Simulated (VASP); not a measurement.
Set up this calculation in VASP 6.6.1, as the native input.

```
Task                   : electric field gradients
Functional             : PBE
Potentials or basis    : VASP PAW PBE potentials, release 64 (Mo_sv)
Cutoff                 : 520 eV
k mesh                 : 16 × 16 × 16
Occupations            : fermi-dirac, width 0.03 eV
Spin                   : no spin polarisation
Dipole correction      : no
Further INCAR settings : ALGO = Normal; EDIFF = 1e-08; NBANDS = 13
```

The structure of Mo lies in POSCAR:

```
Mo
1.0
   -1.5721757002      1.5721757002      1.5958171944
    1.5721757002     -1.5721757002      1.5958171944
    1.5721757002      1.5721757002     -1.5958171944
Mo
1
Direct
    0.0000000000      0.0000000000      0.0000000000
```

This cell differs from its parent crystal: z stretched by +1 % at fixed volume.

These files were run (other wordings do the same):

INCAR

```
  ALGO = Normal
  EDIFF = 1E-8
  ENCUT = 520
  GGA = PE
  ISIF = 2
  ISMEAR = -1
  LASPH = T
  LCHARG = F
  LEFG = T
  LREAL = F
  LWAVE = F
  NBANDS = 13
  NELM = 80
  PREC = Accurate
  SIGMA = 0.03
```

KPOINTS

```
k-points
0
Gamma
  16 16 16
```

Potentials or basis: VASP PAW PBE potentials, release 64 (Mo_sv).

Run with:

```console
$ cat potpaw_PBE.64/Mo_sv/POTCAR > POTCAR
$ mpirun -np 1 vasp_std > vasp.out
```

It gave:

- Pressure: 0.6 GPa
- Band gap on the k mesh: zero (bands 7 and 8 overlap by 5.14 eV)
- Largest electric field gradient by atom: Mo +8.0 V/Å²

Caveat: without QUAD_EFG the Cq values of the log hold for a quadrupole moment of 1 mb, not for the nuclei.

Run time: 110 s on 1 thread of Intel Xeon 8259CL (shared host), peak memory 0.18 GiB.
